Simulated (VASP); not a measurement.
# Ge (I4_1/amd) in VASP: a series of runs, part 2 of 2

VASP 6.6.1. The steps go on from the part before.

### Step 4. Relaxation of cell and atoms, PBE

INCAR reads:

```
SYSTEM = Ge
ALGO = Normal ; EDIFF = 1E-7
EDIFFG = -0.04 ; ENCUT = 600
GGA = PE ; IBRION = 2
ISIF = 3 ; ISMEAR = 0
LASPH = .True. ; LCHARG = .False.
LREAL = .False. ; LWAVE = .False.
NELM = 80 ; NSW = 90
PREC = Accurate ; SIGMA = 0.1
```

KPOINTS reads:

```
k-points
0
Gamma
  6 6 6
  0 0 0
```

POSCAR reads:

```
Ge
1.0
   -1.9953225600      1.9953225600      6.9119999000
    1.9953225600     -1.9953225600      6.9119999000
    1.9953225600      1.9953225600     -6.9119999000
Ge
4
Direct
    0.0833333400      0.0833333400      0.0000000000
    0.8333333400      0.3333333400      0.5000000000
    0.9166666600      0.9166666600      0.0000000000
    0.6666666600      0.1666666600      0.5000000000
```

Potentials or basis: VASP PAW PBE potentials, release 64 (Ge_d).

Launch:

```
$ cat potpaw_PBE.64/Ge_d/POTCAR > POTCAR
$ mpirun -np 1 vasp_std > vasp.out
```

OUTCAR:

```text
SYSTEM = Ge
   EDIFF = 1E-7
   EDIFFG = -0.04
   ENCUT = 600
   GGA = PE
   IBRION = 2
   ISIF = 3
   ISMEAR = 0
   LASPH = .True.
   LREAL = .False.
   NELM = 80
   NSW = 90
   PREC = Accurate

 ion  position               nearest neighbor table
   1  0.083  0.083  0.000-   4 2.30   4 2.30   3 2.30
   2  0.833  0.333  0.500-   3 2.30   3 2.30   4 2.30
   3  0.917  0.917  0.000-   2 2.30   2 2.30   1 2.30
   4  0.667  0.167  0.500-   1 2.30   1 2.30   2 2.30

  LATTYP: Found a body centered tetragonal cell.
 ALAT       =     3.9906451200
 C/A-ratio  =     3.4641015135

  Lattice vectors:

 A1 = (  -1.9953225600,   1.9953225600,   6.9119999000)
 A2 = (   1.9953225600,  -1.9953225600,   6.9119999000)
 A3 = (   1.9953225600,   1.9953225600,  -6.9119999000)

Analysis of symmetry for initial positions (statically):
=====================================================================
 Subroutine PRICEL returns:
 Original cell was already a primitive cell.
[... 175 lines left out ...]
  free energy    TOTEN  =       -15.22115066 eV

  energy without entropy =      -15.20798631  energy(sigma->0) =      -15.21456848

------------------------ aborting loop because EDIFF is reached ----------------------------------------

  FORCE on cell =-STRESS in cart. coord.  units (eV):
  Direction    XX          YY          ZZ          XY          YZ          ZX
  --------------------------------------------------------------------------------------
  -------------------------------------------------------------------------------------
  Total        1.9835285      1.9835285      7.9743718      0.0000000      0.0000000      0.0000000
  in kB       28.8708184     28.8708184    116.0692352      0.0000000      0.0000000      0.0000000
  external PRESSURE =      57.9369573 kB  Pullay stress =       0.0000000 kB
[... 215 lines left out ...]
--------------------------------------- Ionic step        7  -------------------------------------------

 number of electron      56.0000002 magnetization

 Free energy of the ion-electron system (eV)
  ---------------------------------------------------
  ext. energy  EPLUGINS =         0.00000000
  ---------------------------------------------------
  free energy    TOTEN  =       -15.51252224 eV

  energy without entropy =      -15.50291051  energy(sigma->0) =      -15.50771637

 E-fermi :   2.4858     XC(G=0):  -8.5081

 val. band max:        2.4587960890   @ k =   0.3333  -0.0000   0.0000
 cond. band min:       2.5261772959   @ k =  -0.1667  -0.3333   0.1667
 fundamental gap:      0.0673812070
 Fermi energy:         2.4857587924

 k-point     1 :       0.0000    0.0000    0.0000
  band No.  band energies     occupation
      1     -22.4872      2.00000
      2     -22.4698      2.00000
      3     -22.4698      2.00000
      4     -22.4387      2.00000
      5     -22.4285      2.00000
      6     -22.3774      2.00000
[... 853 lines left out ...]
     32       5.8278      0.00000
     33       6.0158      0.00000

 [... further k-points ...]
[... 5 lines left out ...]
  --------------------------------------------------------------------------------------
  -------------------------------------------------------------------------------------
  Total       -0.0432104     -0.0432104      0.0554936      0.0000000      0.0000000      0.0000000
  in kB       -0.5659436     -0.5659436      0.7268211      0.0000000      0.0000000      0.0000000
  external PRESSURE =      -0.1350220 kB  Pullay stress =       0.0000000 kB
[... 19 lines left out ...]
  FREE ENERGIE OF THE ION-ELECTRON SYSTEM (eV)
  ---------------------------------------------------
  free  energy   TOTEN  =       -15.5125222354 eV

  energy  without entropy=      -15.5029105102  energy(sigma->0) =      -15.50771637

 reached required accuracy - stopping structural energy minimisation
```

CONTCAR:

```text
Ge
   1.00000000000000
    -2.0269795910794373    2.0269795910794373    7.4433321213715908
     2.0269795910794373   -2.0269795910794373    7.4433321213715908
     2.0269795910794373    2.0269795910794373   -7.4433321213715908
  Ge
     4
Direct
     0.0826101340603211    0.0826101340603211    0.0000000000000000
     0.8326101340603211    0.3326101340603211    0.5000000000000000
     0.9173898659396789    0.9173898659396789    0.0000000000000000
     0.6673898659396789    0.1673898659396789    0.5000000000000000

  0.00000000E+00  0.00000000E+00  0.00000000E+00
  0.00000000E+00  0.00000000E+00  0.00000000E+00
  0.00000000E+00  0.00000000E+00  0.00000000E+00
  0.00000000E+00  0.00000000E+00  0.00000000E+00
```

Wall time 16 min (1 thread of Intel Xeon 6975P-C (Granite Rapids), shared host); peak memory 0.56 GiB.

Results:

| Item | Value |
| --- | --- |
| Free energy | -15.5125 eV |
| Relaxed volume | 30.58 Å³/atom |
| Relaxed cell | a = 7.976 Å, b = 7.976 Å, c = 7.976 Å, α = 150.56°, β = 150.56°, γ = 42.13° |
| Space group after relaxing (to 0.1 Å) | I4_1/amd (No. 141) |
| Energy gained by relaxing | 72.8 meV/atom |
| Ionic steps | 7 |
| Pressure after relaxing | 0.0 GPa |
| Largest force after relaxing | 0.007 eV/Å |
| Band gap on the k mesh | zero (bands 28 and 29 overlap by 1.18 eV) |

Forces on the atoms (eV/Å):
```
Ge   0.000  0.000 -0.007
Ge   0.000  0.000 -0.007
Ge   0.000  0.000  0.007
Ge   0.000  0.000  0.007
```

The path:
```tsv
step	energy change (eV)	largest force (eV/Å)	pressure (GPa)	volume (Å³)
1	0.0000	0.4512	5.79	110.08
2	-0.2224	0.6691	-0.87	126.50
3	-0.2654	0.4651	0.70	120.83
4	-0.2877	0.0042	-0.19	123.82
5	-0.2879	0.0375	-0.12	123.54
6	-0.2892	0.0295	-0.12	123.24
7	-0.2914	0.0071	-0.01	122.33
```

Final structure:
```
Ge
1.0
    -2.02698    2.02698    7.44333
     2.02698   -2.02698    7.44333
     2.02698    2.02698   -7.44333
Ge
4
Direct
  0.08261 0.08261 0.00000
  0.83261 0.33261 0.50000
  0.91739 0.91739 0.00000
  0.66739 0.16739 0.50000
```

### Step 5. The runs side by side

```csv
task,cell,cutoff (eV),gap on the mesh (eV),pressure (GPa),largest force (eV/Å)
single point,"a = 7.466 Å, angles 149.0, 149.0, 44.4°, 4 atoms, atomic positions A",520,none,5.8,0.45
single point,"a = 7.970 Å, angles 150.6, 150.6, 42.1°, 4 atoms, atomic positions B",520,none,0.1,0.01
relaxation of cell and atoms,"relaxed from a = 7.466 Å, angles 149.0, 149.0, 44.4°, 4 atoms, atomic positions A",600,none,0.0,0.01
```

Alike in all rows: level PBE; potentials or basis VASP PAW PBE potentials, release 64 (Ge_d); no spin polarisation; k mesh 6 × 6 × 6; smearing gaussian 0.1 eV.

Caveats: the stress differs along the axes, from 3 to 12 GPa (at least some runs).

Absolute energies hang on the potentials; compare differences alone.

The gap in the log of VASP goes by the Fermi energy; the results here count the filled bands.